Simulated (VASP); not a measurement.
# Ti4N3 in VASP: single point with PBE

Aim: the single point of Ti4N3 with PBE.

All numbers are computed with VASP 6.6.1; they aren't measurements. Logs are shortened: lines on timing, memory, paths and dates and some standing lists are left out, and cuts for length are marked.

## Step 1: The cell of the first run

The cell holds a slab with vacuum, 7 atoms: a = 3.003 Å, b = 3.003 Å, c = 28.727 Å, α = 90.00°, β = 90.00°, γ = 120.00°.

## Step 2: Single point, PBE

INCAR reads:

```
  PREC = Accurate
  ENCUT = 520
  EDIFF = 1E-6
  ISMEAR = 1
  SIGMA = 0.1
  LREAL = False
  LASPH = True
  NELM = 120
  ALGO = Normal
  ISIF = 2
  LWAVE = False
  LCHARG = True
  LDIPOL = True
  IDIPOL = 3
  DIPOL = 0.5 0.5 0.334
  GGA = PE
  LELF = True
  LVHAR = True
  LVACPOTAV = True
  NBANDS = 40
  GGA_COMPAT = False
  NELMDL = -8
```

KPOINTS reads:

```
Automatic mesh
0
Gamma
  15 15 1
```

POSCAR reads:

```
Ti4N3
1.0
    3.0028735933      0.0000000291      0.0000000000
   -1.5014368219      2.6005648016      0.0000000000
    0.0000000000      0.0000000000     28.7269675229
Ti N
4 3
Direct
    0.0000000000      0.0000000000      0.2088629785
    0.6666666667      0.3333333333      0.2901238659
    0.3333333333      0.6666666667      0.3772921516
    0.0000000000      0.0000000000      0.4581578953
    0.3333333333      0.6666666667      0.2474983539
    0.0000000000      0.0000000000      0.3337989533
    0.6666666667      0.3333333333      0.4203904842
```

Potentials or basis: VASP PAW PBE potentials, release 64 (Ti_sv, N).

Command:

```
> cat potpaw_PBE.64/Ti_sv/POTCAR potpaw_PBE.64/N/POTCAR > POTCAR
> mpirun -np 1 vasp_std > vasp.out
```

OUTCAR:

```text
PREC = Accurate
   ENCUT = 520
   EDIFF = 1E-6
   ISMEAR = 1
   LREAL = False
   LASPH = True
   NELM = 120
   ISIF = 2
   GGA = PE
   NELMDL = -8

 ion  position               nearest neighbor table
   1  0.000  0.000  0.209-   5 2.06   5 2.06   5 2.06   2 2.91   2 2.91   2 2.91
   2  0.667  0.333  0.290-   5 2.12   5 2.12   5 2.12   6 2.14   6 2.14   6 2.14   1 2.91   1 2.91
                             1 2.91
   3  0.333  0.667  0.377-   7 2.13   7 2.13   7 2.13   6 2.14   6 2.14   6 2.14   4 2.90   4 2.90
                             4 2.90
   4  0.000  0.000  0.458-   7 2.05   7 2.05   7 2.05   3 2.90   3 2.90   3 2.90
   5  0.333  0.667  0.247-   1 2.06   1 2.06   1 2.06   2 2.12   2 2.12   2 2.12
   6  0.000  0.000  0.334-   3 2.14   3 2.14   3 2.14   2 2.14   2 2.14   2 2.14
   7  0.667  0.333  0.420-   4 2.05   4 2.05   4 2.05   3 2.13   3 2.13   3 2.13

  LATTYP: Found a hexagonal cell.
 ALAT       =     3.0028735933
 C/A-ratio  =     9.5664924381

  Lattice vectors:

 A1 = (   3.0028735933,   0.0000000291,   0.0000000000)
 A2 = (  -1.5014368219,   2.6005648016,   0.0000000000)
 A3 = (   0.0000000000,   0.0000000000,  28.7269675229)

Analysis of symmetry for initial positions (statically):
=====================================================================
 Subroutine PRICEL returns:
 Original cell was already a primitive cell.

 Routine SETGRP: Setting up the symmetry group for a
 hexagonal supercell.

 Subroutine GETGRP returns: Found  6 space group operations
 (whereof  6 operations were pure point group operations)
 out of a pool of 24 trial point group operations.

The static configuration has the point symmetry C_3v.

Analysis of symmetry for dynamics (positions and initial velocities):
=====================================================================
 Subroutine PRICEL returns:
 Original cell was already a primitive cell.

 Routine SETGRP: Setting up the symmetry group for a
 hexagonal supercell.

 Subroutine GETGRP returns: Found  6 space group operations
 (whereof  6 operations were pure point group operations)
 out of a pool of 24 trial point group operations.

The dynamic configuration has the point symmetry C_3v.

 Subroutine INISYM returns: Found  6 space group operations
 (whereof  6 operations are pure point group operations),
 and found     1 'primitive' translations

----------------------------------------------------------------------------------------

                                     Primitive cell

  volume of cell :     224.3337

  direct lattice vectors                    reciprocal lattice vectors
     3.002873593  0.000000029  0.000000000     0.333014349  0.192265928  0.000000000
    -1.501436822  2.600564802  0.000000000    -0.000000004  0.384531850  0.000000000
     0.000000000  0.000000000 28.726967523     0.000000000  0.000000000  0.034810496

  length of vectors
     3.002873593  3.002873593 28.726967523     0.384531850  0.384531850  0.034810496

  position of ions in fractional coordinates (direct lattice)
     0.000000000  0.000000000  0.208862979
     0.666666667  0.333333333  0.290123866
     0.333333333  0.666666667  0.377292152
     0.000000000  0.000000000  0.458157895
     0.333333333  0.666666667  0.247498354
     0.000000000  0.000000000  0.333798953
     0.666666667  0.333333333  0.420390484

  ion indices of the primitive-cell ions
   primitive index   ion index
                 1           1
                 2           2
                 3           3
                 4           4
                 5           5
                 6           6
                 7           7

----------------------------------------------------------------------------------------

 KPOINTS: Automatic mesh

Automatic generation of k-mesh.
 Grid dimensions read from file:
 generate k-points for:   15   15    1

 Generating k-lattice:

  Cartesian coordinates                     Fractional coordinates (reciprocal lattice)
     0.022200957  0.012817729  0.000000000     0.066666667  0.000000000  0.000000000
    -0.000000000  0.025635457  0.000000000     0.000000000  0.066666667  0.000000000
     0.000000000  0.000000000  0.034810496     0.000000000  0.000000000  1.000000000

  Length of vectors
     0.025635457  0.025635457  0.034810496

  Shift w.r.t. Gamma in fractional coordinates (k-lattice)
     0.000000000  0.000000000  0.000000000

 Subroutine IBZKPT returns following result:
 ===========================================

 Found     27 irreducible k-points:

 Following reciprocal coordinates:
            Coordinates               Weight
  0.000000  0.000000  0.000000      1.000000
  0.066667 -0.000000  0.000000      6.000000
  0.133333  0.000000  0.000000      6.000000
  0.200000  0.000000  0.000000      6.000000
  0.266667  0.000000  0.000000      6.000000
  0.333333 -0.000000  0.000000      6.000000
[... 16 lines left out ...]
  0.333333  0.200000  0.000000     12.000000
  0.400000  0.200000  0.000000      6.000000
 [... further k-points ...]
   k-points           NKPTS =     27   k-points in BZ     NKDIM =     27   number of bands    NBANDS=     40
   number of dos      NEDOS =    301   number of ions     NIONS =      7
   total plane-waves  NPLWV = 124416
   dimension x,y,z NGX =    24 NGY =   24 NGZ =  216
   dimension x,y,z NGXF=    48 NGYF=   48 NGZF=  432
   ions per type =               4   3
   NGX,Y,Z   is equivalent  to a cutoff of  13.29, 13.29, 12.50 a.u.
   NGXF,Y,Z  is equivalent  to a cutoff of  26.57, 26.57, 25.00 a.u.
 SYSTEM =  unknown system
   PREC   = accura    normal or accurate (medium, high low for compatibility)
   ISTART =      0    job   : 0-new  1-cont  2-samecut
   ICHARG =      2    charge: 1-file 2-atom 10-const
   ISPIN  =      1    spin polarized calculation?
   LNONCOLLINEAR =      F non collinear calculations
   LSORBIT =      F    spin-orbit coupling
   LASPH  =      T    aspherical Exc in radial PAW
   ENCUT  =  520.0 eV  38.22 Ry    6.18 a.u.   5.58  5.58 53.41*2*pi/ulx,y,z
   NELM   =    120;   NELMIN=  2; NELMDL= -8     # of ELM steps
   EDIFF  = 0.1E-05   stopping-criterion for ELM
   LREAL  =      F    real-space projection
   EDIFFG = 0.1E-04   stopping-criterion for IOM
   NSW    =      0    number of steps for IOM
   IBRION =     -1    ionic relax: 0-MD 1-quasi-New 2-CG
   NFREE  =      0    steps in history (QN), initial steepest desc. (CG)
   ISIF   =      2    stress and relaxation
   ISYM   =      2    0-nonsym 1-usesym 2-fastsym
   POTIM  = 0.5000    time-step for ionic-motion
   TEBEG  =    0.0;   TEEND  =   0.0 temperature during run
   PSTRESS=    0.0 pullay stress
   NELECT =      63.0000    total number of electrons
   NUPDOWN=      -1.0000    fix difference up-down
   EMIN   =  10.00;   EMAX   =-10.00  energy-range for DOS
   EFERMI =   0.00;   METHOD = LEGACY
   ISMEAR =     1;   SIGMA  =   0.10  broadening in eV -4-tet -1-fermi 0-gaus
   EFERMI_NEDOS =   21; number of points for ismear=-14 and -15
   IALGO  =     38    algorithm
   IMIX   =      4    mixing-type and parameters
     AMIX     =   0.40;   BMIX     =  1.00
     AMIX_MAG =   1.60;   BMIX_MAG =  1.00
  volume/ion in A,a.u.               =      32.05       216.27
  Fermi-wavevector in a.u.,A,eV,Ry     =   1.072071  2.025920 15.637666  1.149336
  Thomas-Fermi vector in A             =   2.207830
   LORBIT       =      0    0 simple, 1 ext, 2 COOP (PROOUT), +10 PAW based schemes
   GGA     = PE    functional components
   LHFCALC =     F    Hartree Fock is set to
   AEXX    =    0.0000 exact exchange contribution
   IVDW    =     0    specifies the selected vdW correction
   LEPSILON=     F    determine dielectric tensor
   LRPA    =     F    only Hartree local field effects (RPA)
 non-spin polarized calculation
 Methfessel and Paxton  Order N= 1 SIGMA  =   0.10
  energy-cutoff  :      520.00
  volume of cell :      224.33
 maximum number of plane-waves:      6131
 NGX is ok and might be reduce to    24
   NGX = 11   NGY = 11   NGZ =107

 dipolmoment           0.000000      0.000000     -0.000055 electrons x Angstroem

 number of electron      63.0000010 magnetization

 dipolmoment           0.000000      0.000000      0.000233 electrons x Angstroem

 Free energy of the ion-electron system (eV)
  ---------------------------------------------------
  ext. energy  EPLUGINS =         0.00000000
  ---------------------------------------------------
  free energy    TOTEN  =       -65.11632248 eV

  energy without entropy =      -65.11633608  energy(sigma->0) =      -65.11632701

 E-fermi :   0.5083     XC(G=0):  -4.9539

 val. band max:        0.5007338090   @ k =   0.4000   0.0000   0.0000
 cond. band min:       0.5300966050   @ k =   0.4000   0.2000   0.0000
 fundamental gap:      0.0293627961
 Fermi energy:         0.5082978610

 k-point     1 :       0.0000    0.0000    0.0000
  band No.  band energies     occupation
      1     -57.1089      2.00000
      2     -57.0628      2.00000
      3     -56.6466      2.00000
      4     -56.6334      2.00000
      5     -33.6547      2.00000
      6     -33.4251      2.00000
[... 32 lines left out ...]
     39       2.1522     -0.00000
     40       2.1522     -0.00000

 k-point     2 :       0.0667   -0.0000    0.0000
  band No.  band energies     occupation
      1     -57.1057      2.00000
      2     -57.0603      2.00000
      3     -56.6441      2.00000
      4     -56.6309      2.00000
      5     -33.6462      2.00000
      6     -33.4235      2.00000
[... 32 lines left out ...]
     39       2.1592     -0.00000
     40       2.1683     -0.00000

 k-point     3 :       0.1333    0.0000    0.0000
  band No.  band energies     occupation
      1     -57.0968      2.00000
      2     -57.0533      2.00000
      3     -56.6371      2.00000
      4     -56.6237      2.00000
      5     -33.6218      2.00000
      6     -33.4225      2.00000
[... 853 lines left out ...]
  band No.  band energies     occupation
      1     -57.0305      2.00000
      2     -57.0047      2.00000
      3     -56.5860      2.00000
      4     -56.5723      2.00000
      5     -33.6115      2.00000
      6     -33.5599      2.00000
[... 32 lines left out ...]
     39       2.7428      0.00000
     40       2.9937      0.00000

 k-point    24 :       0.4000    0.2000    0.0000
  band No.  band energies     occupation
      1     -57.0277      2.00000
      2     -57.0029      2.00000
      3     -56.5839      2.00000
      4     -56.5703      2.00000
      5     -33.6231      2.00000
      6     -33.5626      2.00000
[... 32 lines left out ...]
     39       2.7203      0.00000
     40       2.9923      0.00000

 [... further k-points ...]
[... 5 lines left out ...]
  --------------------------------------------------------------------------------------
  -------------------------------------------------------------------------------------
  Total       -0.9274367     -0.9274367      0.3996175      0.0000000      0.0000000     -0.0000000
  in kB       -6.6236951     -6.6236951      2.8540433      0.0000000      0.0000000     -0.0000000
  external PRESSURE =      -3.4644490 kB  Pullay stress =       0.0000000 kB

 VOLUME and BASIS-vectors are now :
 -----------------------------------------------------------------------------
  energy-cutoff  :      520.00
  volume of cell :      224.33
      direct lattice vectors                 reciprocal lattice vectors
     3.002873593  0.000000029  0.000000000     0.333014349  0.192265928  0.000000000
    -1.501436822  2.600564802  0.000000000    -0.000000004  0.384531850  0.000000000
     0.000000000  0.000000000 28.726967523     0.000000000  0.000000000  0.034810496

 POSITION                                       TOTAL-FORCE (eV/Angst)
 -----------------------------------------------------------------------------------
      0.00000      0.00000      6.00000         0.000000     -0.000000     -0.025606
      1.50144      0.86685      8.33438         0.000000     -0.000000     -0.058066
     -0.00000      1.73371     10.83846        -0.000000      0.000000      0.080615
      0.00000      0.00000     13.16149         0.000000     -0.000000      0.257255
     -0.00000      1.73371      7.10988        -0.000000      0.000000      0.034335
      0.00000      0.00000      9.58903        -0.000000     -0.000000     -0.029817
      1.50144      0.86685     12.07654         0.000000     -0.000000     -0.258716
 -----------------------------------------------------------------------------------
    total drift:                               -0.000000     -0.000000      0.000510

  FREE ENERGIE OF THE ION-ELECTRON SYSTEM (eV)
  ---------------------------------------------------
  free  energy   TOTEN  =       -65.1163224823 eV

  energy  without entropy=      -65.1163360801  energy(sigma->0) =      -65.11632701

 vacuum level on the upper side and lower side of the slab         5.175         5.169
```

Run time: 24 min. Hardware: 1 thread of Intel Xeon 8259CL, shared host; peak memory 0.43 GiB.

Results:

| Property | Result |
| --- | --- |
| Free energy | -65.1163 eV |
| Largest force | 0.259 eV/Å |
| Band gap on the k mesh | zero (an odd number of electrons rules out a gap without spin polarisation) |

Forces on the atoms (eV/Å):
```
Ti   0.000  0.000 -0.026
Ti   0.000  0.000 -0.058
Ti   0.000  0.000  0.081
Ti   0.000  0.000  0.257
N    0.000  0.000  0.034
N    0.000  0.000 -0.030
N    0.000  0.000 -0.259
```

Caveat: an odd number of electrons without spin polarisation forces a metal; a magnetic or distorted state may lie lower.

The gap in the log of VASP goes by the Fermi energy; the results here count the filled bands.